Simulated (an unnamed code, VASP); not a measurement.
**Ti2O in VASP and in the unnamed code**

File POSCAR:

```
Ti2O
1.0
    2.9688146624      0.0000000000      0.0000000000
   -1.4844073312      2.5710689168      0.0000000000
    0.0000000000      0.0000000000      4.6931908154
Ti O
2 1
Direct
    0.6666666667      0.3333333333      0.2707615662
    0.3333333333      0.6666666667      0.7292384338
    0.0000000000      0.0000000000      0.0000000000
```

File INCAR.step1:

```
  ALGO = Normal
  EDIFF = 1E-5
  ENCUT = 660
  GGA = PE
  GGA_COMPAT = F
  ISMEAR = 0
  LASPH = T
  LCHARG = F
  LDAU = T
  LDAUJ = 0 0
  LDAUL = 2 -1
  LDAUTYPE = 2
  LDAUU = 4 0
  LMAXMIX = 4
  LREAL = F
  LWAVE = T
  NBANDS = 22
  NELM = 200
  PREC = Accurate
  SIGMA = 0.15
```

Contents of INCAR.step2:

```
  ALGO = Normal
  EDIFF = 1E-6
  ENCUT = 660
  GGA_COMPAT = F
  ISIF = 2
  ISMEAR = 0
  ISTART = 1
  LASPH = T
  LCHARG = F
  LDAU = T
  LDAUJ = 0 0
  LDAUL = 2 -1
  LDAUPRINT = 1
  LDAUTYPE = 2
  LDAUU = 4 0
  LMAXMIX = 4
  LMIXTAU = T
  LREAL = F
  LWAVE = F
  METAGGA = R2SCAN
  NBANDS = 22
  NELM = 200
  PREC = Accurate
  SIGMA = 0.15
```

KPOINTS

```
k-points
0
Gamma
  18 18 10
```

Input for the unnamed code:

```yaml
crystal:
  lattice:
    - [2.9688146624, 0.0, 0.0]
    - [-1.4844073312, 2.5710689168, 0.0]
    - [0.0, 0.0, 4.6931908154]
  atoms:
    - { symbol: Ti, position: [0.6666666667, 0.3333333333, 0.2707615662] }
    - { symbol: Ti, position: [0.3333333333, 0.6666666667, 0.7292384338] }
    - { symbol: O, position: [0.0, 0.0, 0.0] }
basis:
  ecutwfc: 500
kpoints:
  mp_grid: { grid: [18, 18, 10] }
hamiltonian:
  xc: r2scan
  hubbard: { sites: [{ species: Ti, l: d, u_eff: 4.0 }] }
scf:
  occupations: { method: gaussian, width: 0.15 }
output:
  forces: true
  stress: true
  eigenvalues: true
```

Change from the starting cell: strain +0.000 along x and y, -0.040 along z, atoms carried along.

Alike in both runs: task single point; functional r2SCAN; k mesh 18 × 18 × 10; occupations gaussian, width 0.15 eV; no spin polarisation; Hubbard terms Ti d U = 4.0 eV.

```csv
,VASP,unnamed code
version,VASP 6.6.1,unnamed code
potentials or method,"VASP PAW PBE potentials, release 64 (Ti_sv, O)","scalar-relativistic, plane waves, PAW"
plane-wave cutoff (eV),660,500
valence electrons in the cell,30,30
```

The unnamed code gave:

* gap on the k mesh at the Fermi level (eV): none
* pressure (GPa): 8.3
* traceless stress, the component that is largest in VASP (GPa): 7.62
* rms of the force components (eV/Å): 0.102

**Question.** What did VASP give for the same quantities?

**Answer.** gap on the k mesh at the Fermi level (eV): none; pressure (GPa): 14.0; traceless stress, the component that is largest in VASP (GPa): 8.28; rms of the force components (eV/Å): 0.069.

VASP's potentials were made for PBE, not for r2SCAN. The programs project onto different local orbitals, so the same U acts differently, and such runs can settle in different states. Atom by atom the forces differ by 0.033 eV/Å (rms over components). A gap of «none» marks a metal or a gap that the smearing closes. The unnamed code's warnings: filled band counts differ across k points.

Run times:

- unnamed code: 11 s of wall time on 2 threads of an Intel Xeon 6975P-C (Granite Rapids), started by `dft run input.yaml --threads 2 --pin off --max-ram 5120MiB --backend cpu --events-out ev --progress --plain --runs-dir out`.

Each time is that of a single run on a shared host, so it is rough. A time includes anything else that the run computed. The unnamed code was a development build. These times show the scale of the cost.
